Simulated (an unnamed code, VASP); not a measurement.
## Two plane-wave programs on NaH

```
Na H
1.0
     0.00000    2.59692    2.59692
     2.59692    0.00000    2.59692
     2.59692    2.59692    0.00000
Na H
1 1
Direct
  0.00000 0.00000 0.00000
  0.25000 0.25000 0.25000
```

Alike in both runs: task single point; functional PBEsol; k mesh 6 × 6 × 6; no spin polarisation.

```csv
,VASP,unnamed code
version,VASP 6.6.1,unnamed code
potentials or method,"VASP PAW PBE potentials, release 64 (Na_pv, H)",plane waves
plane-wave cutoff (eV),500,420
occupations,"gaussian, width 0.01 eV",fixed
valence electrons in the cell,8,10
```

```csv
,VASP,unnamed code,unnamed code less VASP
gap on the k mesh at the Fermi level (eV),3.42,3.42,+0.003
pressure (GPa),-0.2,-0.2,+0.03
```

VASP's potentials were made for PBE, not for PBEsol. VASP's potentials hold 8 valence electrons a cell and the unnamed code's 10, so a difference there can come from the potentials and not from the codes.

Cost of the runs:

- unnamed code: 0.58 s of wall time on 4 threads of an Arm Neoverse N1, started by `dft run input.yaml --threads 4 --pin off --max-ram 3686MiB --backend cpu --events-out ev --progress --plain --runs-dir out`.

Each run was timed once on a shared host, so it is rough. A run may also have computed things that aren't shown. The unnamed code was a development build. These times show the scale of the cost.
